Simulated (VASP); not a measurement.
**MgO: single point with r2SCAN**

**Experimental background.**

From “Electronic structure of alkaline earth and post-transition metal oxides”, 2009, arxiv:0908.1581, for a bulk crystal of MgO: band gap 7.83 eV.

The system is MgO.

```
Mg O
1.0
     0.00000    2.10850    2.10850
     2.10850    0.00000    2.10850
     2.10850    2.10850    0.00000
Mg O
1 1
Direct
  0.00000 0.00000 0.00000
  0.50000 0.50000 0.50000
```

| Property | Result |
| --- | --- |
| Program | VASP 6.6.1 |
| Task | single point |
| Functional | r2SCAN |
| Potentials or basis | VASP PAW PBE potentials, release 64 (Mg_sv, O) |
| Cutoff | 920 eV |
| k mesh | 7 × 7 × 7 |
| Occupations | fermi-dirac, width 0.01 eV |
| Spin | no spin polarisation |

```json
{
  "Pressure": "-1.0 GPa",
  "Band gap on the k mesh": "5.61 eV"
}
```

Levels at points of the mesh, in eV from the valence-band top:
```
           k point  band 5  band 6  band 7  band 8  band 9  band 10  band 11  band 12
(0.00, 0.00, 0.00)  -18.17    0.00    0.00    0.00    5.61    16.84    16.84    16.84
```

It took 64 s on 1 thread of Intel(R) Xeon(R) Platinum 8375C CPU @ 2.90GHz (Ice Lake) (shared host), peak memory 0.17 GiB.

Against the measured gap of MgO, 7.83 eV (quoted in “Electronic structure of alkaline earth and post-transition metal oxides”, 2009, arxiv:0908.1581), the calculated 5.61 eV is off by -2.22 eV. The value is that of r2SCAN, without temperature or zero-point motion.

Caveat: the PAW data sets were made with another functional, which shifts forces and pressure a little.
